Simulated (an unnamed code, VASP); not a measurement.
**Two plane-wave programs on AlRh**

```
Al Rh
1.0
     3.36205    0.00000    0.00000
     0.00000    3.36205    0.00000
     0.00000    0.00000   23.80000
Al Rh
1 1
Direct
  0.00000 0.00000 0.29412
  0.50000 0.50000 0.29412
```

Alike in both runs: task single point; functional PBE; k mesh 6 × 6 × 1; occupations gaussian, width 0.1 eV; collinear spin.

|  | VASP | unnamed code |
| --- | --- | --- |
| version | VASP 6.6.1 | unnamed code |
| potentials or method | VASP PAW PBE potentials, release 64 (Al, Rh_pv) | scalar-relativistic, plane waves, PAW |
| plane-wave cutoff (eV) | 400 | 420 |
| valence electrons in the cell | 18 | 20 |

```tsv
	VASP	unnamed code	unnamed code less VASP
gap on the k mesh at the Fermi level (eV)	none	none	-
net moment per atom (μB)	0.00	0.00	0.000
```

A gap of «none» marks a metal or a gap that the smearing closes. VASP's potentials hold 18 valence electrons a cell and the unnamed code's 20, so a difference there can come from the potentials and not from the codes. The unnamed code's warnings: filled band counts differ across k points, seeded moment not kept.

Run times:

- unnamed code: 12 s of wall time on 1 thread of an Arm Neoverse V1, started by `dft run input.yaml --threads 1 --pin off --max-ram 2048MiB --backend cpu --events-out ev --progress --plain --runs-dir out`.

Each run was timed once on a shared host, so it is rough. A time includes anything else that the run computed. The unnamed code was a development build. These times show the scale of the cost.
